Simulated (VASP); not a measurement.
**Ge: elastic constants with LDA**

Ge:

```xyz
2
Lattice="0.0000 2.7119 2.7119 2.7119 0.0000 2.7119 2.7119 2.7119 0.0000" Properties=species:S:1:pos:R:3 pbc="T T T"
Ge    2.7119    2.7119    2.7119
Ge    4.0679    4.0679    4.0679
```

```
Program                   : VASP 6.6.1
Task                      : elastic constants
Functional                : LDA
Potentials or basis       : VASP PAW LDA potentials, release 64 (Ge_d)
Cutoff                    : 600 eV
k mesh                    : 14 × 14 × 14
Occupations               : fermi-dirac, width 0.1 eV
Spin                      : no spin polarisation
Dipole correction         : no
Ions in elastic constants : relaxed
Further INCAR settings    : ALGO = Normal; EDIFF = 1e-08; IBRION = 6; POTIM = 0.015; NSW = 1; ISIF = 3
```

The elastic constants C11, C12, C44 are 168, 93, 71 GPa and the voigt bulk modulus is 118 GPa. The highest phonon frequency at Γ is 328 cm⁻¹.

Phonon frequencies in cm⁻¹ (negative: imaginary):
| q point | frequencies |
| --- | --- |
| (0.000, 0.000, 0.000) | 0 0 0 328 328 328 |

Elastic tensor in Voigt notation (GPa, in the Cartesian axes of the cell as first typed):
```
168  93  93   0   0   0
 93 168  93   0   0   0
 93  93 168   0   0   0
  0   0   0  71   0   0
  0   0   0   0  71   0
  0   0   0   0   0  71
```

Clamped-ion elastic tensor (GPa):
```
168  93  93   0   0   0
 93 168  93   0   0   0
 93  93 168   0   0   0
  0   0   0 121   0   0
  0   0   0   0 121   0
  0   0   0   0   0 121
```

Wall time 73 min on 1 thread of Oxide Virtual Turin-like Processor, on a shared host, peak memory 0.9 GiB.

On the elastic constants: the cell is under a pressure of 10.3 GPa, the mean of the first three numbers on the first "in kB" line of OUTCAR. By the convention of its IBRION = 6 tables, VASP leaves the pressure out of the nine constants of the upper-left block (C11, C12, …, C33). The slopes of stress against strain, which give the moduli and decide stability, include it. So 10.3 GPa was added to those nine, and the others, such as C44, are unchanged. That makes C11 168 GPa in place of 157, and the Voigt bulk modulus 118 GPa in place of 107.

Caveat: the cell is under stress, which shifts elastic constants.
